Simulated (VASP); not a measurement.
# GeOs2 in VASP: further runs

Runs on GeOs2. Level: PBEsol. Tasks: single point.

Everything below comes from runs of VASP 6.6.1. Logs are shortened: lines on timing, memory, paths and dates and some standing lists are left out, and cuts for length are marked.

## (1) The cell of the first run

It takes space group I4/mmm (No. 139, tetragonal). Conventional cell: a = 4.052 Å, b = 4.052 Å, c = 5.616 Å, α = 90.00°, β = 90.00°, γ = 90.00°. Within 3.3 Å of Os (site symmetry -4m2) lie 4 Ge at 2.47 Å and 6 Os at 2.81 to 2.87 Å. Ge (site symmetry 4/mmm) has 8 Os at 2.47 Å within 3.3 Å.

## (2) Single point, PBEsol

File INCAR:

```
ALGO = Normal ; EDIFF = 1E-6
ENCUT = 520 ; GGA = PS
ISIF = 2 ; ISMEAR = 0
LASPH = True ; LCHARG = False
LREAL = False ; LWAVE = False
NBANDS = 22 ; NELM = 80
PREC = Accurate ; SIGMA = 0.05
```

File KPOINTS:

```
k-points
0
Gamma
  10 10 10
```

File POSCAR:

```
GeOs2
1.0
    0.0000000000      2.8654562557      2.8081471306
    2.8654562557      0.0000000000      2.8081471306
    2.8654562557      2.8654562557      0.0000000000
Os Ge
2 1
Direct
    0.2500000000      0.2500000000      0.2500000000
    0.7500000000      0.7500000000      0.7500000000
    0.0000000000      0.0000000000      0.0000000000
```

Potentials or basis: VASP PAW PBE potentials, release 64 (Os, Ge_d).

Command:

```
$ cat potpaw_PBE.64/Os/POTCAR potpaw_PBE.64/Ge_d/POTCAR > POTCAR
$ mpirun -np 1 vasp_std > vasp.out
```

OUTCAR:

```text
EDIFF = 1E-6
   ENCUT = 520
   GGA = PS
   ISIF = 2
   ISMEAR = 0
   LASPH = True
   LREAL = False
   NELM = 80
   PREC = Accurate

 ion  position               nearest neighbor table
   1  0.250  0.250  0.250-   3 2.47   3 2.47   3 2.47   3 2.47   2 2.81   2 2.81   2 2.87   2 2.87
                             2 2.87   2 2.87
   2  0.750  0.750  0.750-   3 2.47   3 2.47   3 2.47   3 2.47   1 2.81   1 2.81   1 2.87   1 2.87
                             1 2.87   1 2.87
   3  0.000  0.000  0.000-   2 2.47   2 2.47   2 2.47   1 2.47   2 2.47   1 2.47   1 2.47   1 2.47

  LATTYP: Found a body centered tetragonal cell.
 ALAT       =     4.0523670992
 C/A-ratio  =     1.3859292911

  Lattice vectors:

 A1 = (   0.0000000000,  -2.8654562557,  -2.8081471306)
 A2 = (   0.0000000000,   2.8654562557,  -2.8081471306)
 A3 = (   2.8654562557,   0.0000000000,   2.8081471306)

Analysis of symmetry for initial positions (statically):
=====================================================================
 Subroutine PRICEL returns:
 Original cell was already a primitive cell.

 Routine SETGRP: Setting up the symmetry group for a
 body centered tetragonal supercell.

 Subroutine GETGRP returns: Found 16 space group operations
 (whereof 16 operations were pure point group operations)
 out of a pool of 16 trial point group operations.

The static configuration has the point symmetry D_4h.

Analysis of symmetry for dynamics (positions and initial velocities):
=====================================================================
 Subroutine PRICEL returns:
 Original cell was already a primitive cell.

 Routine SETGRP: Setting up the symmetry group for a
 body centered tetragonal supercell.

 Subroutine GETGRP returns: Found 16 space group operations
 (whereof 16 operations were pure point group operations)
 out of a pool of 16 trial point group operations.

The dynamic configuration has the point symmetry D_4h.

 Subroutine INISYM returns: Found 16 space group operations
 (whereof 16 operations are pure point group operations),
 and found     1 'primitive' translations

----------------------------------------------------------------------------------------

                                     Primitive cell

  volume of cell :      46.1145

  direct lattice vectors                    reciprocal lattice vectors
     0.000000000  2.865456256  2.808147131    -0.174492282  0.174492282  0.178053349
     2.865456256  0.000000000  2.808147131     0.174492282 -0.174492282  0.178053349
     2.865456256  2.865456256  0.000000000     0.174492282  0.174492282 -0.178053349

  length of vectors
     4.012048088  4.012048088  4.052367099     0.304299372  0.304299372  0.304299372

  position of ions in fractional coordinates (direct lattice)
     0.250000000  0.250000000  0.250000000
     0.750000000  0.750000000  0.750000000
     0.000000000  0.000000000  0.000000000

  ion indices of the primitive-cell ions
   primitive index   ion index
                 1           1
                 2           2
                 3           3

----------------------------------------------------------------------------------------

 KPOINTS: k-points

Automatic generation of k-mesh.
 Grid dimensions read from file:
 generate k-points for:   10   10   10

 Generating k-lattice:

  Cartesian coordinates                     Fractional coordinates (reciprocal lattice)
    -0.017449228  0.017449228  0.017805335     0.100000000  0.000000000  0.000000000
     0.017449228 -0.017449228  0.017805335     0.000000000  0.100000000  0.000000000
     0.017449228  0.017449228 -0.017805335     0.000000000  0.000000000  0.100000000

  Length of vectors
     0.030429937  0.030429937  0.030429937

  Shift w.r.t. Gamma in fractional coordinates (k-lattice)
     0.000000000  0.000000000  0.000000000

 Subroutine IBZKPT returns following result:
 ===========================================

 Found    102 irreducible k-points:

 Following reciprocal coordinates:
            Coordinates               Weight
  0.000000  0.000000  0.000000      1.000000
  0.100000 -0.000000  0.000000      8.000000
  0.200000 -0.000000  0.000000      8.000000
  0.300000 -0.000000  0.000000      8.000000
  0.400000 -0.000000  0.000000      8.000000
  0.500000 -0.000000  0.000000      4.000000
[... 16 lines left out ...]
  0.300000  0.300000  0.000000      2.000000
  0.400000  0.300000  0.000000      8.000000
 [... further k-points ...]
   k-points           NKPTS =    102   k-points in BZ     NKDIM =    102   number of bands    NBANDS=     22
   number of dos      NEDOS =    301   number of ions     NIONS =      3
   total plane-waves  NPLWV =  27000
   dimension x,y,z NGX =    30 NGY =   30 NGZ =   30
   dimension x,y,z NGXF=    60 NGYF=   60 NGZF=   60
   ions per type =               2   1
   NGX,Y,Z   is equivalent  to a cutoff of  12.43, 12.43, 12.31 a.u.
   NGXF,Y,Z  is equivalent  to a cutoff of  24.86, 24.86, 24.61 a.u.
 SYSTEM =  unknown system
   PREC   = accura    normal or accurate (medium, high low for compatibility)
   ISTART =      0    job   : 0-new  1-cont  2-samecut
   ICHARG =      2    charge: 1-file 2-atom 10-const
   ISPIN  =      1    spin polarized calculation?
   LNONCOLLINEAR =      F non collinear calculations
   LSORBIT =      F    spin-orbit coupling
   LASPH  =      T    aspherical Exc in radial PAW
   ENCUT  =  520.0 eV  38.22 Ry    6.18 a.u.   7.46  7.46  7.53*2*pi/ulx,y,z
   NELM   =     80;   NELMIN=  2; NELMDL= -5     # of ELM steps
   EDIFF  = 0.1E-05   stopping-criterion for ELM
   LREAL  =      F    real-space projection
   EDIFFG = 0.1E-04   stopping-criterion for IOM
   NSW    =      0    number of steps for IOM
   IBRION =     -1    ionic relax: 0-MD 1-quasi-New 2-CG
   NFREE  =      0    steps in history (QN), initial steepest desc. (CG)
   ISIF   =      2    stress and relaxation
   ISYM   =      2    0-nonsym 1-usesym 2-fastsym
   POTIM  = 0.5000    time-step for ionic-motion
   TEBEG  =    0.0;   TEEND  =   0.0 temperature during run
   PSTRESS=    0.0 pullay stress
   NELECT =      30.0000    total number of electrons
   NUPDOWN=      -1.0000    fix difference up-down
   EMIN   =  10.00;   EMAX   =-10.00  energy-range for DOS
   EFERMI =   0.00;   METHOD = LEGACY
   ISMEAR =     0;   SIGMA  =   0.05  broadening in eV -4-tet -1-fermi 0-gaus
   EFERMI_NEDOS =   21; number of points for ismear=-14 and -15
   IALGO  =     38    algorithm
   IMIX   =      4    mixing-type and parameters
     AMIX     =   0.40;   BMIX     =  1.00
     AMIX_MAG =   1.60;   BMIX_MAG =  1.00
  volume/ion in A,a.u.               =      15.37       103.73
  Fermi-wavevector in a.u.,A,eV,Ry     =   1.418522  2.680618 27.377711  2.012205
  Thomas-Fermi vector in A             =   2.539639
   LORBIT       =      0    0 simple, 1 ext, 2 COOP (PROOUT), +10 PAW based schemes
   GGA     = PS    functional components
   LHFCALC =     F    Hartree Fock is set to
   AEXX    =    0.0000 exact exchange contribution
   IVDW    =     0    specifies the selected vdW correction
   LEPSILON=     F    determine dielectric tensor
   LRPA    =     F    only Hartree local field effects (RPA)
 non-spin polarized calculation
 Gauss-broadening in eV      SIGMA  =   0.05
  energy-cutoff  :      520.00
  volume of cell :       46.11
 maximum number of plane-waves:      1271
 NGX is ok and might be reduce to    30
   NGX = 15   NGY = 15   NGZ = 15

 number of electron      30.0000004 magnetization

 Free energy of the ion-electron system (eV)
  ---------------------------------------------------
  ext. energy  EPLUGINS =         0.00000000
  ---------------------------------------------------
  free energy    TOTEN  =       -27.11148627 eV

  energy without entropy =      -27.10726804  energy(sigma->0) =      -27.10937715

 E-fermi :   7.6787     XC(G=0): -13.0582

 val. band max:        7.6668257921   @ k =  -0.3000   0.1000   0.4000
 cond. band min:       7.6803373247   @ k =  -0.3000   0.4000   0.1000
 fundamental gap:      0.0135115326
 Fermi energy:         7.6787421868

 k-point     1 :       0.0000    0.0000    0.0000
  band No.  band energies     occupation
      1     -16.4405      2.00000
      2     -16.4383      2.00000
      3     -16.4383      2.00000
      4     -16.4006      2.00000
      5     -16.3993      2.00000
      6      -4.7007      2.00000
[... 14 lines left out ...]
     21      14.4533      0.00000
     22      14.4533      0.00000

 k-point     2 :       0.1000   -0.0000    0.0000
  band No.  band energies     occupation
      1     -16.4416      2.00000
      2     -16.4395      2.00000
      3     -16.4388      2.00000
      4     -16.4001      2.00000
      5     -16.3988      2.00000
      6      -4.5579      2.00000
[... 14 lines left out ...]
     21      14.8577      0.00000
     22      14.8579      0.00000

 k-point     3 :       0.2000   -0.0000    0.0000
  band No.  band energies     occupation
      1     -16.4455      2.00000
      2     -16.4415      2.00000
      3     -16.4399      2.00000
      4     -16.3987      2.00000
      5     -16.3977      2.00000
      6      -4.1537      2.00000
[... 14 lines left out ...]
     21      15.3102      0.00000
     22      15.8093      0.00000

 k-point     4 :       0.3000   -0.0000    0.0000
  band No.  band energies     occupation
      1     -16.4510      2.00000
      2     -16.4433      2.00000
      3     -16.4414      2.00000
      4     -16.3969      2.00000
      5     -16.3962      2.00000
      6      -3.5745      2.00000
[... 14 lines left out ...]
     21      15.9332      0.00000
     22      16.6556      0.00000

 k-point     5 :       0.4000   -0.0000    0.0000
  band No.  band energies     occupation
      1     -16.4556      2.00000
      2     -16.4448      2.00000
      3     -16.4426      2.00000
      4     -16.3955      2.00000
      5     -16.3950      2.00000
      6      -3.0089      2.00000
[... 14 lines left out ...]
     21      16.8106      0.00000
     22      17.1118      0.00000

 k-point     6 :       0.5000   -0.0000    0.0000
  band No.  band energies     occupation
      1     -16.4574      2.00000
      2     -16.4453      2.00000
      3     -16.4430      2.00000
      4     -16.3950      2.00000
      5     -16.3946      2.00000
      6      -2.7582      2.00000
[... 14 lines left out ...]
     21      17.2349      0.00000
     22      17.2371      0.00000

 k-point     7 :       0.1000    0.1000    0.0000
  band No.  band energies     occupation
      1     -16.4425      2.00000
      2     -16.4390      2.00000
      3     -16.4390      2.00000
      4     -16.3996      2.00000
      5     -16.3989      2.00000
      6      -4.5070      2.00000
[... 324 lines left out ...]
      6      -2.5645      2.00000
[... 14 lines left out ...]
     21      16.9300      0.00000
     22      18.9071      0.00000

 k-point    21 :      -0.3000    0.2000    0.0000
  band No.  band energies     occupation
      1     -16.4535      2.00000
      2     -16.4494      2.00000
      3     -16.4429      2.00000
      4     -16.3950      2.00000
      5     -16.3947      2.00000
      6      -2.8975      2.00000
[... 14 lines left out ...]
     21      16.2527      0.00000
     22      17.9904      0.00000

 k-point    22 :      -0.2000    0.2000    0.0000
  band No.  band energies     occupation
      1     -16.4502      2.00000
      2     -16.4471      2.00000
      3     -16.4417      2.00000
      4     -16.3967      2.00000
      5     -16.3955      2.00000
      6      -3.4091      2.00000
[... 14 lines left out ...]
     21      15.3723      0.00000
     22      17.4338      0.00000

 k-point    23 :       0.3000    0.3000    0.0000
  band No.  band energies     occupation
      1     -16.4547      2.00000
      2     -16.4428      2.00000
      3     -16.4428      2.00000
      4     -16.3974      2.00000
      5     -16.3934      2.00000
      6      -3.2365      2.00000
[... 14 lines left out ...]
     21      14.1700      0.00000
     22      18.8265      0.00000

 k-point    24 :       0.4000    0.3000    0.0000
  band No.  band energies     occupation
      1     -16.4577      2.00000
      2     -16.4445      2.00000
      3     -16.4437      2.00000
      4     -16.3968      2.00000
      5     -16.3920      2.00000
      6      -2.8223      2.00000
[... 14 lines left out ...]
     21      14.9837      0.00000
     22      19.0088      0.00000

 [... further k-points ...]

------------------------ aborting loop because EDIFF is reached ----------------------------------------

  FORCE on cell =-STRESS in cart. coord.  units (eV):
  Direction    XX          YY          ZZ          XY          YZ          ZX
  --------------------------------------------------------------------------------------
  -------------------------------------------------------------------------------------
  Total        1.6504981      1.6504981      2.1869185      0.0000000      0.0000000      0.0000000
  in kB       57.3440281     57.3440281     75.9811323      0.0000000      0.0000000      0.0000000
  external PRESSURE =      63.5563962 kB  Pullay stress =       0.0000000 kB

 VOLUME and BASIS-vectors are now :
 -----------------------------------------------------------------------------
  energy-cutoff  :      520.00
  volume of cell :       46.11
      direct lattice vectors                 reciprocal lattice vectors
     0.000000000  2.865456256  2.808147131    -0.174492282  0.174492282  0.178053349
     2.865456256  0.000000000  2.808147131     0.174492282 -0.174492282  0.178053349
     2.865456256  2.865456256  0.000000000     0.174492282  0.174492282 -0.178053349

 POSITION                                       TOTAL-FORCE (eV/Angst)
 -----------------------------------------------------------------------------------
      1.43273      1.43273      1.40407        -0.000000     -0.000000      0.000000
      4.29818      4.29818      4.21222         0.000000      0.000000     -0.000000
      0.00000      0.00000      0.00000         0.000000     -0.000000      0.000000
 -----------------------------------------------------------------------------------
    total drift:                                0.000000     -0.000000     -0.000000

  FREE ENERGIE OF THE ION-ELECTRON SYSTEM (eV)
  ---------------------------------------------------
  free  energy   TOTEN  =       -27.1114862655 eV

  energy  without entropy=      -27.1072680351  energy(sigma->0) =      -27.10937715
```

It took 2.4 min on 1 thread of Intel Xeon 8259CL, shared host; peak memory 0.25 GiB.

What came out:

* Free energy: -27.1115 eV
* Pressure: 6.4 GPa
* Band gap on the k mesh: zero (bands 15 and 16 overlap by 3.82 eV)

Caveat: the cell stands under pressure; the PAW data sets were made with another functional, which shifts forces and pressure a little; spin-orbit coupling is left out, which moves the levels of the heavy elements.

(Continued in part 2 of 2.)
